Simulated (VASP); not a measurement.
Wanted: the native input for a VASP 6.6.1 run.

- Task: single point
- Functional: PBEsol
- Dispersion: D3(BJ)
- Potentials or basis: VASP PAW PBE potentials, release 64 (Zr_sv, S, Mo_sv, Se)
- Cutoff: 400 eV
- k mesh: 8 × 8 × 1
- Occupations: methfessel-paxton, width 0.1 eV
- Spin: no spin polarisation
- Dipole correction: yes
- Further INCAR settings: ALGO = Normal; EDIFF = 1e-06; NBANDS = 40; NELMDL = -8

The structure of Zr3MoSeS (an interface model) lies in POSCAR:

```
Zr3MoSeS
1.0
    3.1756097454      0.0000000000      0.0000000000
   -1.5878048727      2.7501587121      0.0000000000
    0.0000000000      0.0000000000     25.1291205248
Zr S Mo Se
3 1 1 1
Direct
    0.3333333333      0.6666666667      0.2785612808
    0.6666666667      0.3333333333      0.3739850174
    0.3333333333      0.6666666667      0.4740714990
    0.3333333333      0.6666666667      0.5767594081
    0.6666666667      0.3333333333      0.6389610800
    0.3333333333      0.6666666667      0.7067983049
```

The input as run:

INCAR

```
PREC = Accurate
ENCUT = 400
EDIFF = 1E-6
ISMEAR = 1
SIGMA = 0.1
LREAL = False
LASPH = True
NELM = 120
ALGO = Normal
ISIF = 2
LWAVE = False
LCHARG = False
LDIPOL = True
IDIPOL = 3
DIPOL = 0.5 0.5 0.508
GGA = PS
IVDW = 12
NBANDS = 40
GGA_COMPAT = False
NELMDL = -8
```

KPOINTS

```
Automatic mesh
0
Gamma
  8 8 1
```

Potentials or basis: VASP PAW PBE potentials, release 64 (Zr_sv, S, Mo_sv, Se).

Launch:

```bash
$ cat potpaw_PBE.64/Zr_sv/POTCAR potpaw_PBE.64/S/POTCAR potpaw_PBE.64/Mo_sv/POTCAR potpaw_PBE.64/Se/POTCAR > POTCAR
$ mpirun -np 1 vasp_std > vasp.out
```

It gave:

```json
{
  "Largest force": "0.066 eV/Å",
  "Band gap on the k mesh": "zero (bands 31 and 32 overlap by 1.11 eV)",
  "Dispersion energy per atom": "-0.420 eV"
}
```

Caveat: the PAW data sets were made with another functional, which shifts forces and pressure a little.

Wall time 3.8 min on 1 thread of Intel Xeon 8481C, with other jobs on the host, peak memory 0.32 GiB.
